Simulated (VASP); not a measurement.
# P2Ir2O7 in VASP: notebook, part 2 of 2

VASP 6.6.1. The steps go on from the part before.

### 5 Molecular dynamics, PBE

INCAR

```
PREC = Accurate
ENCUT = 520
EDIFF = 1E-5
ISMEAR = -1
SIGMA = 0.05
LREAL = F
LASPH = T
NELM = 100
ALGO = Normal
ISIF = 2
LWAVE = F
LCHARG = F
GGA = PE
NBANDS = 46
IBRION = 0
NSW = 30
POTIM = 1.0
TEBEG = 300.0
TEEND = 300.0
ISYM = 0
NELMIN = 4
RANDOM_SEED = 728738 0 0
MDALGO = 1
ANDERSEN_PROB = 0.0
```

KPOINTS

```
Automatic mesh
0
Gamma
  3 3 1
```

POSCAR

```
P2Ir2O7
1.0
    5.3460120000      0.0000000000      0.0000000000
    0.7790520000      4.6467280000      0.0000000000
    0.0000000000      0.0000000000     14.4542930000
O Ir P
7 2 2
Direct
    0.8156060000      0.1323160000      0.2265310000
    0.0891130000      0.2741170000      0.0054330000
    0.4559100000      0.8349140000      0.2119710000
    0.8489040000      0.7647970000      0.1043450000
    0.2204380000      0.4308720000      0.2755500000
    0.3765870000      0.7685650000      0.0204870000
    0.5523620000      0.2692750000      0.0994360000
    0.4218130000      0.7298520000      0.3363910000
    0.2120820000      0.5352210000      0.1241670000
    0.9594360000      0.2356200000      0.3008030000
    0.6548740000      0.9658100000      0.1678550000
```

Potentials or basis: VASP PAW PBE potentials, release 64 (O, Ir, P).

Started as:

```console
> cat potpaw_PBE.64/O/POTCAR potpaw_PBE.64/Ir/POTCAR potpaw_PBE.64/P/POTCAR > POTCAR
> mpirun -np 1 vasp_std > vasp.out
```

OUTCAR:

```text
PREC = Accurate
   ENCUT = 520
   EDIFF = 1E-5
   ISMEAR = -1
   LREAL = F
   LASPH = T
   NELM = 100
   ISIF = 2
   GGA = PE
   IBRION = 0
   NSW = 30
   POTIM = 1.0
   TEBEG = 300.0
   ISYM = 0
   NELMIN = 4

 ion  position               nearest neighbor table
   1  0.816  0.132  0.227-  10 1.45  11 1.52
   2  0.089  0.274  0.005-   9 2.27
   3  0.456  0.835  0.212-  11 1.46   8 1.88   9 2.43
   4  0.849  0.765  0.104-  11 1.58   9 2.08
   5  0.220  0.431  0.276-  10 1.83   8 2.10   9 2.24
   6  0.377  0.769  0.020-   9 2.13
   7  0.552  0.269  0.099-  11 1.75   9 2.06
   8  0.422  0.730  0.336-   3 1.88   5 2.10  11 3.03  10 3.18
   9  0.212  0.535  0.124-   7 2.06   4 2.08   6 2.13   5 2.24   2 2.27   3 2.43
  10  0.959  0.236  0.301-   1 1.45   5 1.83  11 2.94   8 3.18
  11  0.655  0.966  0.168-   3 1.46   1 1.52   4 1.58   7 1.75  10 2.94   8 3.03

IMPORTANT INFORMATION: All symmetrisations will be switched off!
NOSYMM: (Re-)initialisation of all symmetry stuff for point group C_1.

----------------------------------------------------------------------------------------

                                     Primitive cell

  volume of cell :     359.0658

[... 142 lines left out ...]
  Total       -2.4714270    -11.2664212      0.3133950      5.3473298      3.1263841      4.9044918
  in kB      -11.0276844    -50.2715797      1.3983908     23.8601691     13.9501503     21.8841941
  external PRESSURE =     -19.9669578 kB  Pullay stress =       0.0000000 kB
[... 142 lines left out ...]
  ENERGY OF THE ELECTRON-ION-THERMOSTAT SYSTEM (eV)
  ---------------------------------------------------
% ion-electron   TOTEN  =       -61.268717  see above
  kinetic energy EKIN   =         0.520106
  kin. lattice  EKIN_LAT=         0.000000  (temperature  402.37 K)
  nose potential ES     =         0.000000
  nose kinetic   EPS    =         0.000000
  ---------------------------------------------------
  total energy   ETOTAL =       -60.748611 eV

[... ionic steps 4 to 27 ...]

--------------------------------------- Ionic step       28  -------------------------------------------

 number of electron      70.0000001 magnetization

------------------------ aborting loop because EDIFF is reached ----------------------------------------
[... 105 lines left out ...]
--------------------------------------- Ionic step       30  -------------------------------------------

 number of electron      70.0000001 magnetization

 Free energy of the ion-electron system (eV)
  ---------------------------------------------------
  ext. energy  EPLUGINS =         0.00000000
  ---------------------------------------------------
  free energy    TOTEN  =       -64.58193215 eV

  energy without entropy =      -64.50586056  energy(sigma->0) =      -64.54389636

 E-fermi :  -1.3684     XC(G=0):  -4.9992

 val. band max:       -1.3839401719   @ k =   0.0000   0.0000   0.0000
 cond. band min:      -1.3538349598   @ k =   0.0000   0.3333   0.0000
 fundamental gap:      0.0301052121
 Fermi energy:        -1.3684236878

 k-point     1 :       0.0000    0.0000    0.0000
  band No.  band energies     occupation
      1     -23.8867      2.00000
      2     -22.5093      2.00000
      3     -22.1270      2.00000
      4     -21.4440      2.00000
      5     -21.3332      2.00000
      6     -20.5421      2.00000
[... 278 lines left out ...]
  ENERGY OF THE ELECTRON-ION-THERMOSTAT SYSTEM (eV)
  ---------------------------------------------------
% ion-electron   TOTEN  =       -64.581932  see above
  kinetic energy EKIN   =         3.820481
  kin. lattice  EKIN_LAT=         0.000000  (temperature 2955.64 K)
  nose potential ES     =         0.000000
  nose kinetic   EPS    =         0.000000
  ---------------------------------------------------
  total energy   ETOTAL =       -60.761451 eV
```

OSZICAR:

```text
N       E                     dE             d eps       ncg     rms          rms(c)
DAV:   1     0.678998671709E+03    0.67900E+03   -0.30051E+04   460   0.128E+03
DAV:   2     0.460336417157E+02   -0.63297E+03   -0.58367E+03   530   0.336E+02
[... 302 lines left out ...]
DAV:   5    -0.645819950489E+02    0.43582E-03   -0.18251E-03   656   0.140E-01    0.920E-02
DAV:   6    -0.645819598279E+02    0.35221E-04   -0.27592E-04   592   0.734E-02    0.134E-01
DAV:   7    -0.645819450146E+02    0.14813E-04   -0.25034E-04   360   0.522E-02    0.596E-02
DAV:   8    -0.645819308121E+02    0.14203E-04   -0.39513E-05   308   0.350E-02    0.259E-02
DAV:   9    -0.645819321535E+02   -0.13414E-05   -0.27442E-05   328   0.280E-02
     30 T=  2956. E= -.60761451E+02 F= -.64581932E+02 E0= -.64543896E+02  EK= 0.38205E+01 SP= 0.00E+00 SK= 0.00E+00
```

CONTCAR:

```text
P2Ir2O7
   1.00000000000000
     5.3460120000000000    0.0000000000000000    0.0000000000000000
     0.7790520000000000    4.6467280000000004    0.0000000000000000
     0.0000000000000000    0.0000000000000000   14.4542929999999998
  O               Ir              P
     7     2     2
Direct
     0.8382328675114202    0.1285799720661912    0.2397375083109341
     0.0807864974197779    0.3283647074356668    0.0468117026902533
[... 22 lines left out ...]
           1
   1.00000000000000
  0.10000000E+01  0.00000000E+00  0.00000000E+00  0.00000000E+00
  0.84036567E+00  0.12841795E+00  0.24060531E+00
  0.75839207E-01  0.32275958E+00  0.46812137E-01
  0.44732405E+00  0.84666979E+00  0.19895844E+00
  0.86579621E+00  0.73760089E+00  0.10400475E+00
  0.16346047E+00  0.44677793E+00  0.26690448E+00
  0.35636482E+00  0.76976459E+00  0.49360625E-01
[... 25 lines left out ...]
  0.00000000E+00  0.00000000E+00  0.00000000E+00
  0.00000000E+00  0.00000000E+00  0.00000000E+00
```

Run time: 63 min. Hardware: 1 thread of Intel Xeon Platinum 8488C (Sapphire Rapids), shared host; peak memory 0.56 GiB.

Step by step:
| step | potential energy change (eV) | largest force (eV/Å) | pressure (GPa) | volume (Å³) | temperature (K) |
| --- | --- | --- | --- | --- | --- |
| 1 | 0.0000 | 11.2312 | -2.00 | 359.07 | 278 |
| 2 | -0.0250 | 11.1005 | -2.03 | 359.07 | 297 |
| 3 | -0.1614 | 10.7684 | -2.12 | 359.07 | 402 |
| 4 | -0.4052 | 10.2467 | -2.30 | 359.07 | 590 |
| 5 | -0.7442 | 9.5754 | -2.50 | 359.07 | 852 |
| 6 | -1.1600 | 8.7644 | -2.71 | 359.07 | 1172 |
| 7 | -1.6304 | 8.1112 | -2.92 | 359.07 | 1535 |
| 8 | -2.1316 | 8.0910 | -3.10 | 359.07 | 1922 |
| 9 | -2.6397 | 8.0449 | -3.23 | 359.07 | 2314 |
| 10 | -3.1304 | 7.9590 | -3.25 | 359.07 | 2692 |
| 11 | -3.5795 | 7.7935 | -3.15 | 359.07 | 3038 |
| 12 | -3.9642 | 7.5603 | -2.91 | 359.07 | 3334 |
| 13 | -4.2657 | 7.2189 | -2.54 | 359.07 | 3567 |
| 14 | -4.4745 | 6.7497 | -2.02 | 359.07 | 3728 |
| 15 | -4.5938 | 6.9737 | -1.39 | 359.07 | 3821 |
| 16 | -4.6397 | 8.4662 | -0.65 | 359.07 | 3856 |
| 17 | -4.6332 | 9.3519 | 0.11 | 359.07 | 3851 |
| 18 | -4.5878 | 9.4259 | 0.91 | 359.07 | 3815 |
| 19 | -4.4988 | 9.3088 | 1.73 | 359.07 | 3745 |
| 20 | -4.3474 | 8.8484 | 2.54 | 359.07 | 3625 |
| 21 | -4.1157 | 9.8116 | 3.30 | 359.07 | 3445 |
| 22 | -3.8045 | 11.4800 | 4.03 | 359.07 | 3206 |
| 23 | -3.4416 | 12.5687 | 4.70 | 359.07 | 2928 |
| 24 | -3.0790 | 12.8146 | 5.12 | 359.07 | 2651 |
| 25 | -2.7798 | 13.3871 | 5.43 | 359.07 | 2423 |
| 26 | -2.6065 | 15.3554 | 5.33 | 359.07 | 2291 |
| 27 | -2.6014 | 16.3208 | 4.90 | 359.07 | 2288 |
| 28 | -2.7723 | 16.0126 | 4.10 | 359.07 | 2418 |
| 29 | -3.0853 | 14.5411 | 3.04 | 359.07 | 2658 |
| 30 | -3.4746 | 12.1233 | 1.74 | 359.07 | 2956 |

Caveat: the k points lie up to 0.45 Å⁻¹ apart; spin-orbit coupling is left out, which moves the levels of the heavy elements.
